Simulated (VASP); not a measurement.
# Zr (Fd-3m) in VASP: further runs

Runs on Zr. Level: LDA. Tasks: single point.

All numbers are computed with VASP 6.6.1; they aren't measurements. Logs are shortened: lines on timing, memory, paths and dates and some standing lists are left out, and cuts for length are marked.

### Step 1. The cell of the first run

Symmetry: Fd-3m, No. 227, cubic system. The conventional cell has a = 4.802 Å, b = 4.802 Å, c = 4.802 Å, α = 90.00°, β = 90.00°, γ = 90.00°. Within 2.8 Å of Zr (site symmetry -43m) lie 4 Zr at 2.08 Å.

This isn't the form of Zr at room conditions, which is hcp.

### Step 2. Single point, LDA (13.84 Å³/atom)

File INCAR:

```
SYSTEM = Zr
PREC = Accurate
ENCUT = 500
EDIFF = 1E-6
ISMEAR = -1
SIGMA = 0.08
LREAL = .FALSE.
LASPH = .TRUE.
NELM = 120
ALGO = Normal
ISIF = 2
LWAVE = .FALSE.
LCHARG = .FALSE.
GGA = CA
NBANDS = 19
GGA_COMPAT = .FALSE.
```

File KPOINTS:

```
Automatic mesh
0
G
  12 12 12
  0 0 0
```

File POSCAR:

```
Zr
1.0
    0.0000000000      2.4010079427      2.4010079427
    2.4010079427      0.0000000000      2.4010079427
    2.4010079427      2.4010079427      0.0000000000
Zr
2
Direct
   -0.1250000000     -0.1250000000     -0.1250000000
    0.1250000000      0.1250000000      0.1250000000
```

Potentials or basis: VASP PAW LDA potentials, release 64 (Zr_sv).

Command:

```sh
> cat potpaw_LDA.64/Zr_sv/POTCAR > POTCAR
> mpirun -np 1 vasp_std > vasp.out
```

OUTCAR:

```text
SYSTEM = Zr
   PREC = Accurate
   ENCUT = 500
   EDIFF = 1E-6
   ISMEAR = -1
   LREAL = .FALSE.
   LASPH = .TRUE.
   NELM = 120
   ISIF = 2
   GGA = CA

 ion  position               nearest neighbor table
   1  0.875  0.875  0.875-   2 2.08   2 2.08   2 2.08   2 2.08
   2  0.125  0.125  0.125-   1 2.08   1 2.08   1 2.08   1 2.08

  LATTYP: Found a face centered cubic cell.
 ALAT       =     4.8020158854

  Lattice vectors:

 A1 = (   0.0000000000,   2.4010079427,   2.4010079427)
 A2 = (   2.4010079427,   0.0000000000,   2.4010079427)
 A3 = (   2.4010079427,   2.4010079427,   0.0000000000)

Analysis of symmetry for initial positions (statically):
=====================================================================
 Subroutine PRICEL returns:
 Original cell was already a primitive cell.

 Routine SETGRP: Setting up the symmetry group for a
 face centered cubic supercell.

 Subroutine GETGRP returns: Found 48 space group operations
 (whereof 12 operations were pure point group operations)
 out of a pool of 48 trial point group operations.

The static configuration has the point symmetry D_3d.
 The point group associated with its full space group is O_h .

Analysis of symmetry for dynamics (positions and initial velocities):
=====================================================================
 Subroutine PRICEL returns:
 Original cell was already a primitive cell.

 Routine SETGRP: Setting up the symmetry group for a
 face centered cubic supercell.

 Subroutine GETGRP returns: Found 48 space group operations
 (whereof 12 operations were pure point group operations)
 out of a pool of 48 trial point group operations.

The dynamic configuration has the point symmetry D_3d.
 The point group associated with its full space group is O_h .

 Subroutine INISYM returns: Found 48 space group operations
 (whereof 12 operations are pure point group operations),
 and found     1 'primitive' translations

----------------------------------------------------------------------------------------

                                     Primitive cell

  volume of cell :      27.6828

  direct lattice vectors                    reciprocal lattice vectors
     0.000000000  2.401007943  2.401007943    -0.208245875  0.208245875  0.208245875
     2.401007943  0.000000000  2.401007943     0.208245875 -0.208245875  0.208245875
     2.401007943  2.401007943  0.000000000     0.208245875  0.208245875 -0.208245875

  length of vectors
     3.395537996  3.395537996  3.395537996     0.360692436  0.360692436  0.360692436

  position of ions in fractional coordinates (direct lattice)
     0.875000000  0.875000000  0.875000000
     0.125000000  0.125000000  0.125000000

  ion indices of the primitive-cell ions
   primitive index   ion index
                 1           1
                 2           2

----------------------------------------------------------------------------------------

 KPOINTS: Automatic mesh

Automatic generation of k-mesh.
 Grid dimensions read from file:
 generate k-points for:   12   12   12

 Generating k-lattice:

  Cartesian coordinates                     Fractional coordinates (reciprocal lattice)
    -0.017353823  0.017353823  0.017353823     0.083333333  0.000000000  0.000000000
     0.017353823 -0.017353823  0.017353823     0.000000000  0.083333333  0.000000000
     0.017353823  0.017353823 -0.017353823     0.000000000  0.000000000  0.083333333

  Length of vectors
     0.030057703  0.030057703  0.030057703

  Shift w.r.t. Gamma in fractional coordinates (k-lattice)
     0.000000000  0.000000000  0.000000000

 Subroutine IBZKPT returns following result:
 ===========================================

 Found     72 irreducible k-points:

 Following reciprocal coordinates:
            Coordinates               Weight
  0.000000  0.000000  0.000000      1.000000
  0.083333  0.000000  0.000000      8.000000
  0.166667  0.000000  0.000000      8.000000
  0.250000  0.000000  0.000000      8.000000
  0.333333  0.000000  0.000000      8.000000
  0.416667  0.000000  0.000000      8.000000
[... 16 lines left out ...]
  0.500000  0.166667  0.000000     24.000000
 -0.416667  0.166667  0.000000     24.000000
 [... further k-points ...]
   k-points           NKPTS =     72   k-points in BZ     NKDIM =     72   number of bands    NBANDS=     19
   number of dos      NEDOS =    301   number of ions     NIONS =      2
   total plane-waves  NPLWV =  21952
   dimension x,y,z NGX =    28 NGY =   28 NGZ =   28
   dimension x,y,z NGXF=    56 NGYF=   56 NGZF=   56
   ions per type =               2
   NGX,Y,Z   is equivalent  to a cutoff of  13.71, 13.71, 13.71 a.u.
   NGXF,Y,Z  is equivalent  to a cutoff of  27.42, 27.42, 27.42 a.u.
 SYSTEM =  Zr
   PREC   = accura    normal or accurate (medium, high low for compatibility)
   ISTART =      0    job   : 0-new  1-cont  2-samecut
   ICHARG =      2    charge: 1-file 2-atom 10-const
   ISPIN  =      1    spin polarized calculation?
   LNONCOLLINEAR =      F non collinear calculations
   LSORBIT =      F    spin-orbit coupling
   LASPH  =      T    aspherical Exc in radial PAW
   ENCUT  =  500.0 eV  36.75 Ry    6.06 a.u.   6.19  6.19  6.19*2*pi/ulx,y,z
   NELM   =    120;   NELMIN=  2; NELMDL= -5     # of ELM steps
   EDIFF  = 0.1E-05   stopping-criterion for ELM
   LREAL  =      F    real-space projection
   EDIFFG = 0.1E-04   stopping-criterion for IOM
   NSW    =      0    number of steps for IOM
   IBRION =     -1    ionic relax: 0-MD 1-quasi-New 2-CG
   NFREE  =      0    steps in history (QN), initial steepest desc. (CG)
   ISIF   =      2    stress and relaxation
   ISYM   =      2    0-nonsym 1-usesym 2-fastsym
   POTIM  = 0.5000    time-step for ionic-motion
   TEBEG  =    0.0;   TEEND  =   0.0 temperature during run
   PSTRESS=    0.0 pullay stress
   NELECT =      24.0000    total number of electrons
   NUPDOWN=      -1.0000    fix difference up-down
   EMIN   =  10.00;   EMAX   =-10.00  energy-range for DOS
   EFERMI =   0.00;   METHOD = LEGACY
   ISMEAR =    -1;   SIGMA  =   0.08  broadening in eV -4-tet -1-fermi 0-gaus
   EFERMI_NEDOS =   21; number of points for ismear=-14 and -15
   IALGO  =     38    algorithm
   IMIX   =      4    mixing-type and parameters
     AMIX     =   0.40;   BMIX     =  1.00
     AMIX_MAG =   1.60;   BMIX_MAG =  1.00
  volume/ion in A,a.u.               =      13.84        93.41
  Fermi-wavevector in a.u.,A,eV,Ry     =   1.561019  2.949899 33.154428  2.436782
  Thomas-Fermi vector in A             =   2.664146
   LORBIT       =      0    0 simple, 1 ext, 2 COOP (PROOUT), +10 PAW based schemes
   GGA     = CA    functional components
   LHFCALC =     F    Hartree Fock is set to
   AEXX    =    0.0000 exact exchange contribution
   IVDW    =     0    specifies the selected vdW correction
   LEPSILON=     F    determine dielectric tensor
   LRPA    =     F    only Hartree local field effects (RPA)
 non-spin polarized calculation
  energy-cutoff  :      500.00
  volume of cell :       27.68
 maximum number of plane-waves:       725
 NGX is ok and might be reduce to    28

 number of electron      24.0000000 magnetization

 Free energy of the ion-electron system (eV)
  ---------------------------------------------------
  ext. energy  EPLUGINS =         0.00000000
  ---------------------------------------------------
  free energy    TOTEN  =        -7.15105332 eV

  energy without entropy =       -7.09919032  energy(sigma->0) =       -7.12512182

 E-fermi :  15.8990     XC(G=0): -13.5346

 val. band max:       15.8886164591   @ k =  -0.2500   0.2500   0.0833
 cond. band min:      15.9169612926   @ k =   0.5000   0.3333   0.0000
 fundamental gap:      0.0283448335
 Fermi energy:        15.8990376691

 k-point     1 :       0.0000    0.0000    0.0000
  band No.  band energies     occupation
      1     -35.5866      2.00000
      2     -29.8754      2.00000
      3     -13.9748      2.00000
      4     -13.9748      2.00000
      5     -13.9748      2.00000
      6      -9.3632      2.00000
[... 11 lines left out ...]
     18      27.0784      0.00000
     19      27.6944      0.00000

 k-point     2 :       0.0833    0.0000    0.0000
  band No.  band energies     occupation
      1     -35.5310      2.00000
      2     -29.9793      2.00000
      3     -14.0306      2.00000
      4     -14.0306      2.00000
      5     -13.9608      2.00000
      6      -9.2923      2.00000
[... 11 lines left out ...]
     18      27.0653      0.00000
     19      27.5769      0.00000

 k-point     3 :       0.1667    0.0000    0.0000
  band No.  band energies     occupation
      1     -35.3694      2.00000
      2     -30.2703      2.00000
      3     -14.1741      2.00000
      4     -14.1741      2.00000
      5     -13.9363      2.00000
      6      -9.0767      2.00000
[... 11 lines left out ...]
     18      27.2898      0.00000
     19      27.2899      0.00000

 k-point     4 :       0.2500    0.0000    0.0000
  band No.  band energies     occupation
      1     -35.1195      2.00000
      2     -30.6913      2.00000
      3     -14.3527      2.00000
      4     -14.3527      2.00000
      5     -13.9317      2.00000
      6      -8.7797      2.00000
[... 11 lines left out ...]
     18      26.9364      0.00000
     19      26.9364      0.00000

 k-point     5 :       0.3333    0.0000    0.0000
  band No.  band energies     occupation
      1     -34.8198      2.00000
      2     -31.1559      2.00000
      3     -14.5153      2.00000
      4     -14.5153      2.00000
      5     -13.9539      2.00000
      6      -8.5152      2.00000
[... 11 lines left out ...]
     18      26.5025      0.00000
     19      26.5025      0.00000
[... 334 lines left out ...]
      2     -31.1491      2.00000
      3     -14.8622      2.00000
      4     -14.7569      2.00000
      5     -13.0687      2.00000
      6      -9.5809      2.00000
[... 11 lines left out ...]
     18      23.8910      0.00000
     19      27.4482      0.00000

 k-point    22 :       0.4167    0.1667    0.0000
  band No.  band energies     occupation
      1     -34.5158      2.00000
      2     -31.5863      2.00000
      3     -15.0916      2.00000
      4     -14.8502      2.00000
      5     -12.9754      2.00000
      6      -9.3787      2.00000
[... 11 lines left out ...]
     18      23.9241      0.00000
     19      26.5706      0.00000

 k-point    23 :       0.5000    0.1667    0.0000
  band No.  band energies     occupation
      1     -34.2716      2.00000
      2     -31.9097      2.00000
      3     -15.2586      2.00000
      4     -14.8662      2.00000
      5     -12.9530      2.00000
      6      -9.1649      2.00000
[... 11 lines left out ...]
     18      25.0063      0.00000
     19      25.3836      0.00000

 k-point    24 :      -0.4167    0.1667    0.0000
  band No.  band energies     occupation
      1     -34.2354      2.00000
      2     -31.9560      2.00000
      3     -15.3253      2.00000
      4     -14.8026      2.00000
      5     -12.9921      2.00000
      6      -9.0248      2.00000
[... 11 lines left out ...]
     18      23.8103      0.00000
     19      25.3483      0.00000

 [... further k-points ...]

------------------------ aborting loop because EDIFF is reached ----------------------------------------

  FORCE on cell =-STRESS in cart. coord.  units (eV):
  Direction    XX          YY          ZZ          XY          YZ          ZX
  --------------------------------------------------------------------------------------
  -------------------------------------------------------------------------------------
  Total       27.8859385     27.8859385     27.8859385      0.0000000      0.0000000     -0.0000000
  in kB     1613.9313631   1613.9313631   1613.9313631      0.0000000      0.0000000     -0.0000000
  external PRESSURE =    1613.9313631 kB  Pullay stress =       0.0000000 kB

 VOLUME and BASIS-vectors are now :
 -----------------------------------------------------------------------------
  energy-cutoff  :      500.00
  volume of cell :       27.68
      direct lattice vectors                 reciprocal lattice vectors
     0.000000000  2.401007943  2.401007943    -0.208245875  0.208245875  0.208245875
     2.401007943  0.000000000  2.401007943     0.208245875 -0.208245875  0.208245875
     2.401007943  2.401007943  0.000000000     0.208245875  0.208245875 -0.208245875

 POSITION                                       TOTAL-FORCE (eV/Angst)
 -----------------------------------------------------------------------------------
      4.20176      4.20176      4.20176         0.000000      0.000000      0.000000
      0.60025      0.60025      0.60025        -0.000000     -0.000000     -0.000000
 -----------------------------------------------------------------------------------
    total drift:                                0.000000     -0.000000     -0.000000

  FREE ENERGIE OF THE ION-ELECTRON SYSTEM (eV)
  ---------------------------------------------------
  free  energy   TOTEN  =        -7.1510533191 eV

  energy  without entropy=       -7.0991903190  energy(sigma->0) =       -7.12512182
```

Wall time 52 s (1 thread of Intel Xeon 8481C, shared host); peak memory 0.16 GiB.

What came out:

| Quantity | Value |
| --- | --- |
| Free energy | -7.1511 eV |
| Pressure | 161.4 GPa |
| Band gap on the k mesh | zero (bands 12 and 13 overlap by 3.62 eV) |

Caveat: atoms lie so close that the PAW spheres overlap strongly, which falsifies energies and pressures; the cell stands under pressure.

### Step 3. Single point, LDA (27.68 Å³/atom)

This run uses another cell than the first one, of 27.68 Å³/atom.

File INCAR:

```
SYSTEM = Zr
  ALGO = Normal
  EDIFF = 1E-6
  ENCUT = 500
  GGA = CA
  GGA_COMPAT = .False.
  ISIF = 2
  ISMEAR = -1
  LASPH = .True.
  LCHARG = .False.
  LREAL = .False.
  LWAVE = .False.
  NBANDS = 19
  NELM = 120
  PREC = Accurate
  SIGMA = 0.08
```

File KPOINTS:

```
k-points
0
Gamma
  12 12 12
  0 0 0
```

File POSCAR:

```
Zr
1.0
    0.0000000000      3.0250804479      3.0250804479
    3.0250804479      0.0000000000      3.0250804479
    3.0250804479      3.0250804479      0.0000000000
Zr
2
Direct
   -0.1250000000     -0.1250000000     -0.1250000000
    0.1250000000      0.1250000000      0.1250000000
```

Potentials or basis: VASP PAW LDA potentials, release 64 (Zr_sv).

Command:

```sh
> cat potpaw_LDA.64/Zr_sv/POTCAR > POTCAR
> mpirun -np 1 vasp_std > vasp.out
```

Wall time 55 s (1 thread of Intel Xeon 8481C, shared host); peak memory 0.18 GiB.

The run converged. Its results:

```
Free energy            : -13.8835 eV
Pressure               : 0.1 GPa
Band gap on the k mesh : zero (bands 12 and 13 overlap by 0.34 eV)
```

Levels at points of the mesh, in eV from the Fermi level:
```tsv
k point	band 10	band 11	band 12	band 13	band 14	band 15
(0.00, 0.00, 0.00)	-1.07	-1.07	0.03	0.03	0.03	2.36
(0.50, 0.00, 0.00)	-1.34	-0.93	-0.93	-0.23	-0.23	1.05
(0.50, 0.50, 0.00)	-2.11	-0.16	-0.16	0.71	0.71	1.78
```

The gap in the log of VASP goes by the Fermi energy; the results here count the filled bands.